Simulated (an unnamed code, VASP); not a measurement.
## One calculation of Au, two programs

INCAR

```
SYSTEM = Au
ALGO = Normal
EDIFF = 1E-6
ENCUT = 520
ISIF = 2
ISMEAR = -1
LASPH = .True.
LCHARG = .False.
LREAL = .False.
LWAVE = .False.
NBANDS = 12
NELM = 80
PREC = Accurate
SIGMA = 0.1
```

Contents of KPOINTS:

```
k-points
0
Gamma
  22 22 22
  0 0 0
```

POSCAR

```
Au
1.0
    0.0000000000      1.9675105010      1.9675105010
    1.9675105010      0.0000000000      1.9675105010
    1.9675105010      1.9675105010      0.0000000000
Au
1
Direct
    0.0000000000      0.0000000000      0.0000000000
```

Input for the unnamed code:

```yaml
crystal:
  lattice:
    - [0.0, 1.967510501, 1.967510501]
    - [1.967510501, 0.0, 1.967510501]
    - [1.967510501, 1.967510501, 0.0]
  atoms:
    - { symbol: Au, position: [0.0, 0.0, 0.0] }
hamiltonian:
  xc: lda
  pseudopotentials:
    kind: paw
    paw:
      Au: "pseudopotentials/Au.paw"
basis:
  ecutwfc: 420
  fft_grid_basis: typed
kpoints:
  mp_grid: { grid: [22, 22, 22], shift: [0, 0, 0] }
magnetization:
  spin_polarized: false
scf:
  occupations: { method: fermi_dirac, width: 0.1 }
output:
  stress: true
```

Alike in both runs: task single point; functional LDA; k mesh 22 × 22 × 22; occupations fermi-dirac, width 0.1 eV; no spin polarisation.

|  | VASP | unnamed code |
| --- | --- | --- |
| version | VASP 6.6.1 | unnamed code |
| potentials or method | VASP PAW LDA potentials, release 64 (Au), cutoff 520 eV | plane waves (420 eV) with PAW, scalar-relativistic |
| valence electrons in the cell | 11 | 19 |

|  | VASP | unnamed code | unnamed code less VASP |
| --- | --- | --- | --- |
| pressure (GPa) | 21.6 | 20.9 | -0.71 |

LDA's correlation is that of Perdew and Zunger in VASP and of Perdew and Wang (1992) in the unnamed code. VASP's potentials hold 11 valence electrons a cell and the unnamed code's 19, so a difference there can come from the potentials and not from the codes.

Neither program's run includes spin-orbit coupling.
